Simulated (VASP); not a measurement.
The system is Al7N.

```
CELL_PARAMETERS angstrom
0.00000 3.84464 3.84464
3.84464 0.00000 3.84464
3.84464 3.84464 0.00000
ATOMIC_POSITIONS crystal
Al 0.00000 0.00000 0.00000
Al 0.00000 0.50000 0.00000
Al 0.50000 0.00000 0.00000
Al 0.00000 0.50000 0.50000
Al 0.50000 0.00000 0.50000
Al 0.00000 0.00000 0.50000
Al 0.50000 0.50000 0.00000
N 0.50000 0.50000 0.50000
```

The cell was generated, and may not be a known phase.

| Quantity | Value |
| --- | --- |
| Program | VASP 6.6.1 |
| Task | relaxation of cell and atoms |
| Functional | PBE |
| Potentials or basis | VASP PAW PBE potentials, release 64 (Al, N) |
| Cutoff | 600 eV |
| k mesh | 4 × 4 × 4 |
| Occupations | gaussian, width 0.2 eV |
| Spin | no spin polarisation |

At the start: pressure 7.9 GPa; volume 14.21 Å³/atom.

Problem. How do energy, volume and symmetry change on relaxing?

Solution. Over 3 steps the energy falls by 26.4 meV/atom and the volume is 15.34 Å³/atom (+8.0 %); space group Fm-3m (No. 225, to 0.1 Å) before and after.

The path:
| step | energy change (eV) | largest force (eV/Å) | pressure (GPa) | volume (Å³) |
| --- | --- | --- | --- | --- |
| 1 | 0.0000 | 0.0000 | 7.93 | 113.66 |
| 2 | -0.1939 | 0.0000 | -1.88 | 125.62 |
| 3 | -0.2109 | 0.0000 | 0.02 | 122.76 |

Final structure:
```cif
data_structure
_symmetry_space_group_name_H-M 'P 1'
_symmetry_Int_Tables_number 1
_cell_length_a 5.5785
_cell_length_b 5.5785
_cell_length_c 5.5785
_cell_angle_alpha 60.000
_cell_angle_beta 60.000
_cell_angle_gamma 60.000
_cell_volume 122.76
loop_
_atom_site_label
_atom_site_type_symbol
_atom_site_fract_x
_atom_site_fract_y
_atom_site_fract_z
_atom_site_occupancy
Al1 Al 0.00000 0.00000 0.00000 1
Al2 Al 0.00000 0.50000 0.00000 1
Al3 Al 0.50000 0.00000 0.00000 1
Al4 Al 0.00000 0.50000 0.50000 1
Al5 Al 0.50000 0.00000 0.50000 1
Al6 Al 0.00000 0.00000 0.50000 1
Al7 Al 0.50000 0.50000 0.00000 1
N1 N 0.50000 0.50000 0.50000 1
```

The PBE cell relaxation behind this (8 atoms in its input) took 69 s of wall time on one MPI rank of Intel Xeon (Emerald Rapids). The command was `mpirun -np 1 vasp_std > vasp.out`. The host was shared with other jobs, which can slow a run.
